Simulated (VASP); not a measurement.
Runs of VASP 6.6.1 on SiW3. The structure is cubic, space group Im-3m (No. 229). The conventional cell has a = 5.212 Å, b = 5.212 Å, c = 5.212 Å, α = 90.00°, β = 90.00°, γ = 90.00°. Within 3.4 Å of Si (site symmetry m-3m) lie 6 W at 2.61 Å. W (site symmetry 4/mmm) has 2 Si at 2.61 Å and 4 W at 2.61 Å within 3.4 Å. 

| k mesh | gap on the mesh (eV) | pressure (GPa) |
| --- | --- | --- |
| 4 × 4 × 4 | none | (a) |
| 6 × 6 × 6 | none | 0.8 |
| 3 × 3 × 3 | none | -2.4 |
| 5 × 5 × 5 | none | -1.0 |

Alike in all rows: task single point; level PBE; potentials or basis VASP PAW PBE potentials, release 64 (Si, W_sv); no spin polarisation; cell as given; cutoff (eV) 500; smearing fermi-dirac 0.1 eV.

Task: Estimate the missing entries.

Result: (a) 1.9.

Caveats: some runs use coarse meshes; spin-orbit coupling is left out, which moves the levels of the heavy elements.

A k mesh can miss the band edges, and the runs leave out spin-orbit coupling on W.

A gap of «none» marks levels without a gap at the run's occupations.

Timing: 4 timed runs behind this (PBE single point; inputs of 4 atoms) needed 22 to 53 s of wall time each, on one MPI rank of Intel Xeon Platinum 8259CL (Skylake/Cascade Lake). Launch command: `mpirun -np 1 vasp_std > vasp.out`. The hosts were shared with other jobs.
